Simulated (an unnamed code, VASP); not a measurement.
**One calculation of MgH2, two programs**

```
Mg H
1.0
     6.18681    0.00000    0.00000
     0.00000    6.18681    0.00000
     0.00000    0.00000    4.77645
Mg H
4 8
Cartesian
  2.0942 0.0000 3.5823
  4.0927 0.0000 1.1941
  0.0000 2.0942 0.0000
  0.0000 4.0927 2.3882
  3.0934 0.3500 2.3882
  3.0934 5.8368 0.0000
  1.1924 1.1924 4.1794
  1.1924 4.9945 2.9853
  4.9945 1.1924 0.5971
  4.9945 4.9945 1.7912
  5.8368 3.0934 3.5823
  0.3500 3.0934 1.1941
```

Alike in both runs: task relaxation of cell and atoms; functional PBE; k mesh 4 × 4 × 4; occupations gaussian, width 0.1 eV; no spin polarisation.

|  | VASP | unnamed code |
| --- | --- | --- |
| version | VASP 6.6.1 | unnamed code |
| potentials or method | VASP PAW PBE potentials, release 64 (Mg, H), cutoff 600 eV | scalar-relativistic, plane waves, PAW |
| valence electrons in the cell | 16 | 48 |

|  | VASP | unnamed code | unnamed code less VASP |
| --- | --- | --- | --- |
| gap on the k mesh at the Fermi level, each at its own relaxed structure (eV) | 5.14 | 5.14 | +0.004 |
| relaxed volume (Å³/atom) | 20.83 | 20.51 | -0.322 |
| relaxed cell length with the largest relative difference (Å) | 6.803 | 6.763 | -0.0394 |

VASP's potentials hold 16 valence electrons a cell and the unnamed code's 48, so a difference there can come from the potentials and not from the codes.

Noted on VASP's run: the volume moved by over 15 %.

Wall times: PBE cell relaxation in the unnamed code, 69 s on one thread of Arm Neoverse V1. Each time covers all that its run computed. The hosts were shared, and the unnamed code was a development build.
